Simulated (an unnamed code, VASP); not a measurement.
Cu in VASP and in the unnamed code

File INCAR:

```
SYSTEM = Cu
ALGO = Fast
EDIFF = 1E-7
ENCUT = 520
GGA = PS
ISIF = 2
ISMEAR = 0
LASPH = .TRUE.
LCHARG = .FALSE.
LREAL = .FALSE.
LWAVE = .FALSE.
NBANDS = 12
NELM = 80
PREC = Accurate
SIGMA = 0.15
```

Contents of KPOINTS:

```
k-points
0
G
  30 30 30
  0 0 0
```

Contents of POSCAR:

```
Cu
1.0
   -1.3872880530      1.3872880530      1.3600072129
    1.3872880530     -1.3872880530      1.3600072129
    1.3872880530      1.3872880530     -1.3600072129
Cu
1
Direct
    0.0000000000      0.0000000000      0.0000000000
```

Input for the unnamed code:

```yaml
crystal:
  lattice:
    - [-1.387288053, 1.387288053, 1.3600072129]
    - [1.387288053, -1.387288053, 1.3600072129]
    - [1.387288053, 1.387288053, -1.3600072129]
  atoms:
    - { symbol: Cu, position: [0.0, 0.0, 0.0] }
basis:
  ecutwfc: 420
kpoints:
  mp_grid: { grid: [30, 30, 30] }
hamiltonian:
  xc: pbesol
scf:
  occupations: { method: gaussian, width: 0.15 }
output:
  forces: true
  stress: true
  eigenvalues: true
```

Change from the starting cell: strain -0.040 along x and y, +0.000 along z, atoms carried along.

Alike in both runs: task single point; functional PBEsol; k mesh 30 × 30 × 30; occupations gaussian, width 0.15 eV; no spin polarisation.

```csv
,VASP,unnamed code
version,VASP 6.6.1,unnamed code
potentials or method,"VASP PAW PBE potentials, release 64 (Cu)","scalar-relativistic, plane waves, PAW"
plane-wave cutoff (eV),520,420
valence electrons in the cell,11,19
```

The unnamed code gave:

| Item | Value |
| --- | --- |
| gap on the k mesh at the Fermi level (eV) | none |
| pressure (GPa) | 16.5 |
| traceless stress, the component that is largest in VASP (GPa) | -0.18 |

Problem. What did VASP give for the same quantities?

Solution. gap on the k mesh at the Fermi level (eV): none; pressure (GPa): 17.3; traceless stress, the component that is largest in VASP (GPa): -0.17.

VASP's potentials were made for PBE, not for PBEsol. A gap of «none» marks a metal or a gap that the smearing closes. VASP's potentials hold 11 valence electrons a cell and the unnamed code's 19, so a difference there can come from the potentials and not from the codes.

Cost of the runs:

|  | VASP | unnamed code |
| --- | --- | --- |
| wall time | not given | 21 s |
| run on | 1 core | 2 threads |
| processor | Intel Xeon 8259CL | Intel Xeon at 2.5 GHz (Skylake/Cascade Lake) |
| launch command | `mpirun -np 1 vasp_std > vasp.out` | `dft run input.yaml --threads 2 --pin off --max-ram 5120MiB --backend cpu --events-out ev --progress --plain --runs-dir out` |

Each time is that of a single run on a host shared with other jobs, which can slow it. A run may also have computed things that aren't shown. The unnamed code was a development build. These times show the scale of the cost.
